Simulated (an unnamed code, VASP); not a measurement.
**Zn2S in VASP and in the unnamed code**

```
Zn S
1.0
     3.58147    0.00000    0.00000
     0.00000    3.58147    0.00000
     0.00000    0.00000    8.62181
Zn S
4 2
Direct
  0.00000 0.00000 0.00000
  0.50000 0.50000 0.00000
  0.50000 0.00000 0.37950
  0.00000 0.50000 0.62050
  0.50000 0.00000 0.66505
  0.00000 0.50000 0.33495
```

Change from the starting cell: species swapped into the Cu2Sb type (P4/nmm, No. 129).

Alike in both runs: functional PBE; k mesh 4 × 4 × 3; occupations gaussian, width 0.2 eV; no spin polarisation.

The unnamed code relaxed the structure, and its values are those at the end. VASP's run is a single point on that final structure, the one shown.

|  | VASP | unnamed code |
| --- | --- | --- |
| version | VASP 6.6.1 | unnamed code |
| potentials or method | VASP PAW PBE potentials, release 64 (Zn, S) | scalar-relativistic, plane waves, PAW |
| plane-wave cutoff (eV) | 500 | 420 |
| valence electrons in the cell | 60 | 60 |

The unnamed code gave:

| Quantity | Value |
| --- | --- |
| gap on the k mesh at the Fermi level (eV) | none |
| pressure (GPa) | 0.1 |
| rms of the force components (eV/Å) | 0.004 |

Question: What did VASP give for the same quantities?

Answer: gap on the k mesh at the Fermi level (eV): none; pressure (GPa): 0.3; rms of the force components (eV/Å): 0.003.

A gap of «none» marks a metal or a gap that the smearing closes.

The k mesh is coarse, so the values compare programs but aren't converged.

Cost of the runs:

|  | VASP | unnamed code |
| --- | --- | --- |
| wall time | not given | 67 s |
| run on | 1 core | 1 thread |
| processor | Intel Xeon 8259CL | Arm Neoverse V2 |
| launch command | `mpirun -np 1 vasp_std > vasp.out` | `dft run input.yaml --threads 1 --pin off --max-ram 2560MiB --backend cpu --events-out ev --progress --plain --runs-dir out` |

Each time is that of a single run on a shared host, so it is rough. The unnamed code's time covers its whole relaxation, of 17 steps. The unnamed code was a development build.
